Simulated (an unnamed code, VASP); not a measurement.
## Nb: VASP beside the unnamed code

```
Nb
1.0
     3.31123    0.00000    0.00000
     0.00000    3.31123    0.00000
     0.00000    0.00000   24.27810
Nb
6
Direct
  0.25000 0.25000 0.32952
  0.75000 0.75000 0.39771
  0.25000 0.25000 0.46590
  0.75000 0.75000 0.53410
  0.25000 0.25000 0.60229
  0.75000 0.75000 0.67048
```

Alike in both runs: task single point; functional PBE; k mesh 10 × 10 × 1; occupations fermi-dirac, width 0.05 eV; no spin polarisation.

|  | VASP | unnamed code |
| --- | --- | --- |
| version | VASP 6.6.1 | unnamed code |
| potentials or method | VASP PAW PBE potentials, release 64 (Nb_sv) | PAW with the unnamed code's default frozen-core files, scalar-relativistic |
| plane-wave cutoff (eV) | 520 | 420 |
| valence electrons in the cell | 78 | 78 |

The unnamed code gave:

| Item | Value |
| --- | --- |
| rms of the force components (eV/Å) | 0.561 |

Which values does VASP return?

rms of the force components (eV/Å): 0.564.

Atom by atom the forces differ by 0.005 eV/Å (rms over components).

How long it took:

|  | VASP | unnamed code |
| --- | --- | --- |
| wall time | not given | 16 s |
| run on | 1 core | 2 threads |
| processor | Intel Xeon 8259CL | Arm Neoverse V1 |
| launch command | `mpirun -np 1 vasp_std > vasp.out` | `dft run input.yaml --threads 2 --pin off --max-ram 5120MiB --backend cpu --events-out ev --progress --plain --runs-dir out` |

Each run was timed once on a host shared with other jobs, which can slow it. A time includes anything else that the run computed. The unnamed code was a development build. These times show the scale of the cost.
